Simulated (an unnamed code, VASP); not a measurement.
## One calculation of Ta2N, two programs

```
Ta N
1.0
     3.06184    0.00000    0.00000
    -1.53092    2.65163    0.00000
     0.00000    0.00000    4.78716
Ta N
2 1
Direct
  0.66667 0.33333 0.74669
  0.33333 0.66667 0.25331
  0.00000 0.00000 0.00000
```

Alike in both runs: functional LDA; k mesh 15 × 15 × 10; occupations gaussian, width 0.1 eV; no spin polarisation.

The unnamed code relaxed the structure, and its values are those at the end. VASP's run is a single point on that final structure, the one shown.

|  | VASP | unnamed code |
| --- | --- | --- |
| version | VASP 6.6.1 | unnamed code |
| potentials or method | VASP PAW LDA potentials, release 64 (Ta_pv, N), cutoff 520 eV | scalar-relativistic, plane waves, PAW |
| valence electrons in the cell | 27 | 31 |

The unnamed code gave:

| Item | Value |
| --- | --- |
| gap on the k mesh at the Fermi level (eV) | none |
| pressure (GPa) | 0.0 |
| rms of the force components (eV/Å) | 0.000 |

Task: Which values does VASP return?

Result: gap on the k mesh at the Fermi level (eV): none; pressure (GPa): 1.6; rms of the force components (eV/Å): 0.024.

LDA's correlation is that of Perdew and Zunger in VASP and of Perdew and Wang (1992) in the unnamed code. A gap of «none» marks a metal or a gap that the smearing closes. VASP's potentials hold 27 valence electrons a cell and the unnamed code's 31, so a difference there can come from the potentials and not from the codes.

Spin-orbit coupling is off throughout.

How long it took:

|  | unnamed code | VASP |
| --- | --- | --- |
| wall time | 65 s | not given |
| run on | 2 threads | 1 core |
| processor | Arm Neoverse N1 | Intel Xeon 8259CL |
| launch command | `dft run input.yaml --threads 2 --pin off --max-ram 4096MiB --backend cpu --events-out ev --progress --plain --runs-dir out` | `mpirun -np 1 vasp_std > vasp.out` |

Each run was timed once on a host shared with other jobs, which can slow it. The unnamed code's time covers its whole relaxation, of 6 steps. The unnamed code was a development build. These times show the scale of the cost.
